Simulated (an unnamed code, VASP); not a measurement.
## Hf2Si in VASP and in the unnamed code

```
Hf Si
1.0
    -3.25584    3.26711    2.58180
     3.26967   -3.30366    2.64569
     3.22887    3.27669   -2.62815
Hf Si
4 2
Direct
  0.83758 0.64776 0.50120
  0.34445 0.83546 0.18105
  0.16116 0.34470 0.49634
  0.64501 0.15856 0.80486
  0.76100 0.76283 0.01355
  0.25702 0.25213 0.99144
```

Change from the starting cell: all atoms moved at random (sigma 0.04 Å), cell strained at random (1 %).

Alike in both runs: task single point; functional PBEsol; k mesh 8 × 8 × 6; occupations gaussian, width 0.1 eV; no spin polarisation.

|  | VASP | unnamed code |
| --- | --- | --- |
| version | VASP 6.6.1 | unnamed code |
| potentials or method | VASP PAW PBE potentials, release 64 (Hf_pv, Si), cutoff 520 eV | scalar-relativistic, plane waves, PAW |
| valence electrons in the cell | 48 | 112 |

|  | VASP | unnamed code | unnamed code less VASP |
| --- | --- | --- | --- |
| gap on the k mesh at the Fermi level (eV) | none | none | - |
| pressure (GPa) | -2.6 | -2.4 | +0.19 |
| traceless stress, the component that is largest in VASP (GPa) | 2.88 | 2.86 | -0.023 |
| rms of the force components (eV/Å) | 0.386 | 0.385 | -0.0010 |

VASP's potentials were made for PBE, not for PBEsol. Atom by atom the forces differ by 0.005 eV/Å (rms over components). A gap of «none» marks a metal or a gap that the smearing closes. The functional is the same, so the differences come from potentials, cutoffs and numerics. VASP's potentials hold 48 valence electrons a cell and the unnamed code's 112, so a difference there can come from the potentials and not from the codes.

Neither program's run includes spin-orbit coupling.

Run times:

- unnamed code: 290 s of wall time on 1 thread of an Intel Xeon at 2.5 GHz (Skylake/Cascade Lake), started by `dft run input.yaml --threads 1 --pin off --max-ram 2560MiB --backend cpu --events-out ev --progress --plain --runs-dir out`.

Each time is that of a single run on a host shared with other jobs, which can slow it. A time includes anything else that the run computed. The unnamed code was a development build.
